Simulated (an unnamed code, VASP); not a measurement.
## Two plane-wave programs on Sr

```
CELL_PARAMETERS angstrom
6.74716 0.00000 0.00000
-3.37358 5.84321 0.00000
0.00000 0.00000 4.00952
ATOMIC_POSITIONS crystal
Sr 0.00000 0.00000 0.00000
Sr 0.33333 0.66667 0.50000
Sr 0.66667 0.33333 0.50000
```

Alike in both runs: task single point; functional LDA; k mesh 6 × 6 × 9; occupations fermi-dirac, width 0.1 eV; no spin polarisation.

|  | VASP | unnamed code |
| --- | --- | --- |
| version | VASP 6.6.1 | unnamed code |
| potentials or method | VASP PAW LDA potentials, release 64 (Sr_sv) | plane waves (420 eV) with PAW, scalar-relativistic |
| plane-wave cutoff (eV) | 520 | 420 |
| valence electrons in the cell | 30 | 30 |

```csv
,VASP,unnamed code,unnamed code less VASP
pressure (GPa),-0.9,-0.9,+0.01
"traceless stress, the component that is largest in VASP (GPa)",0.06,0.06,+0.004
```

The unnamed code warns that its potentials were made for another functional, while VASP's fit it. LDA's correlation is that of Perdew and Zunger in VASP and of Perdew and Wang (1992) in the unnamed code.

Cost of the runs:

- unnamed code: 3.3 s of wall time on 2 threads of an Arm Neoverse V2.

Each run was timed once on a shared host, so it is rough. A run may also have computed things that aren't shown. The unnamed code was a development build. These times show the scale of the cost.
